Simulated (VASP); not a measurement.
Set up this calculation in VASP 6.6.1, as the native input.

- Task: single point
- Functional: PBE
- Potentials or basis: VASP PAW PBE potentials, release 64 (Cu, Mg)
- Cutoff: 520 eV
- k mesh: 6 × 6 × 1
- Occupations: methfessel-paxton, width 0.1 eV
- Spin: no spin polarisation
- Dipole correction: yes
- Further INCAR settings: ALGO = Normal; EDIFF = 1e-06; NBANDS = 91; NELMDL = -8

The structure of MgCu14 lies in POSCAR:

```
MgCu14
1.0
    3.8488628181      2.2221419841      0.0000000000
   -3.8488628181      2.2221419841      0.0000000000
    0.0000000000      0.0000000000     20.3802610070
Cu Mg
14 1
Direct
   -0.0003038833      0.0000000000      0.2946241203
    0.3333333333      0.6663627834      0.2946241203
    0.6669705499      0.3336372166      0.2946241203
    0.3333333333      1.0000000000      0.3960097832
    0.6666666667      0.6666666667      0.3960139274
    0.0000000000      0.3333333333      0.3960139274
    0.6662412152      1.0000000000      0.4984840060
    1.0004254515      0.6670921182      0.4984840060
    0.3333333333      0.3329078818      0.4984840060
    1.0031834475      1.0000000000      0.6007370418
    0.3333333333      0.6698501141      0.6007370418
    0.6634832192      0.3301498859      0.6007370418
    0.6666666667      0.6666666667      0.7002182812
    1.0000000000      0.3333333333      0.7002182812
    0.3333333333      1.0000000000      0.7299753332
```

These files were run (other wordings do the same):

INCAR

```
PREC     = Accurate       # precision mode
ENCUT    = 520            # plane-wave cutoff, eV
EDIFF    = 1E-6           # SCF threshold, eV
ISMEAR   = 1              # smearing method
SIGMA    = 0.1            # smearing width, eV
LREAL    = F              # projectors in reciprocal space
LASPH    = T              # aspherical terms in the spheres
NELM     = 120            # most SCF steps
ALGO     = Normal         # electronic algorithm
ISIF     = 2              # what is computed and relaxed
LWAVE    = F              # write WAVECAR
LCHARG   = F              # write CHGCAR
LDIPOL   = T            
IDIPOL   = 3            
DIPOL    = 0.5 0.5 0.500
GGA      = PE             # functional
NBANDS   = 91             # bands
GGA_COMPAT= F            
NELMDL   = -8
```

KPOINTS

```
regular mesh
0
Gamma
  6 6 1
```

Potentials or basis: VASP PAW PBE potentials, release 64 (Cu, Mg).

Run with:

```sh
$ cat potpaw_PBE.64/Cu/POTCAR potpaw_PBE.64/Mg/POTCAR > POTCAR
$ mpirun -np 1 vasp_std > vasp.out
```

Results of the run:

| Quantity | Value |
| --- | --- |
| Largest force | 0.037 eV/Å |
| Band gap on the k mesh | zero (bands 78 and 79 overlap by 4.20 eV) |

It took 24 min on 1 thread of Intel Xeon 8259CL, with other jobs on the host, peak memory 0.57 GiB.
